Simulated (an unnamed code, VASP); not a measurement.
## One calculation of Si2W, two programs

```
Si W
1.0
    -1.57054    1.57054    4.15768
     1.57054   -1.57054    4.15768
     1.57054    1.57054   -4.15768
Si W
2 1
Direct
  0.31338 0.31338 0.00000
  0.68662 0.68662 0.00000
  0.00000 0.00000 0.00000
```

Alike in both runs: task single point; functional PBE; k mesh 18 × 18 × 18; occupations gaussian, width 0.15 eV; no spin polarisation.

|  | VASP | unnamed code |
| --- | --- | --- |
| version | VASP 6.6.1 | unnamed code |
| potentials or method | VASP PAW PBE potentials, release 64 (Si, W_sv) | scalar-relativistic, plane waves, PAW |
| plane-wave cutoff (eV) | 520 | 420 |
| valence electrons in the cell | 22 | 22 |

VASP gave:

```
gap on the k mesh at the Fermi level (eV)                     : none
pressure (GPa)                                                : 0.0
traceless stress, the component that is largest in VASP (GPa) : -17.95
rms of the force components (eV/Å)                            : 1.118
```

Task: Which values does the unnamed code return?

Result: gap on the k mesh at the Fermi level (eV): none; pressure (GPa): 0.0; traceless stress, the component that is largest in VASP (GPa): -17.95; rms of the force components (eV/Å): 1.122.

Atom by atom the forces differ by 0.004 eV/Å (rms over components). A gap of «none» marks a metal or a gap that the smearing closes.

Spin-orbit coupling is off throughout.

How long it took:

- unnamed code: 21 s of wall time on 2 threads of an Arm Neoverse N1, started by `dft run input.yaml --threads 2 --pin off --max-ram 4096MiB --backend cpu --events-out ev --progress --plain --runs-dir out`.

Each time is that of a single run on a host shared with other jobs, which can slow it. A time includes anything else that the run computed. The unnamed code was a development build. These times show the scale of the cost.
